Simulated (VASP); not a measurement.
Crystal: TaN.

```
Ta N
1.0
     2.73231    0.00000    0.00000
     0.00000    2.73231    0.00000
     0.00000    0.00000    2.73231
Ta N
1 1
Direct
  0.00000 0.00000 0.00000
  0.50000 0.50000 0.50000
```

Base run:

* Program: VASP 6.6.1
* Functional: LDA
* Potentials or basis: VASP PAW LDA potentials, release 64 (Ta_pv, N)
* Cutoff: 600 eV
* k mesh: 7 × 7 × 7
* Occupations: gaussian, width 0.05 eV
* Spin: collinear spin
* Starting moments: [0.14, 0.01] μB
* Hubbard terms: Ta d U = 3.0 eV

Its results: pressure 0.7 GPa; site moments Ta +0.16; N +0.00 μB.

**Question.** The run is repeated on the same cell with these changes: moments at the start from [0.14, 0.01] to [1.13, 0.05]; fixed moment from none to 1.8 μB. What comes out?

**Answer.** Pressure 25.0 GPa; site moments Ta +1.43; N +0.03 μB.

Caveats: a moment this small can come from the mesh or the smearing (at least some runs); an empty level that is flat over the whole mesh can mark a ghost state of the potentials, or a narrow d or f band (at least some runs); the cell stands under pressure (at least some runs); the total moment is fixed, so each spin has its own Fermi level and the state may be an excited one (at least some runs).

Of two timed runs behind this (LDA+U single point; inputs of 2 atoms), the shorter needed 7.4 s of wall time and the longer 10 s, on one MPI rank of Intel Xeon (Emerald Rapids) or Intel Xeon 8481C. Launch command: `mpirun -np 1 vasp_std > vasp.out`. The machines were shared with other jobs, which can slow a run.
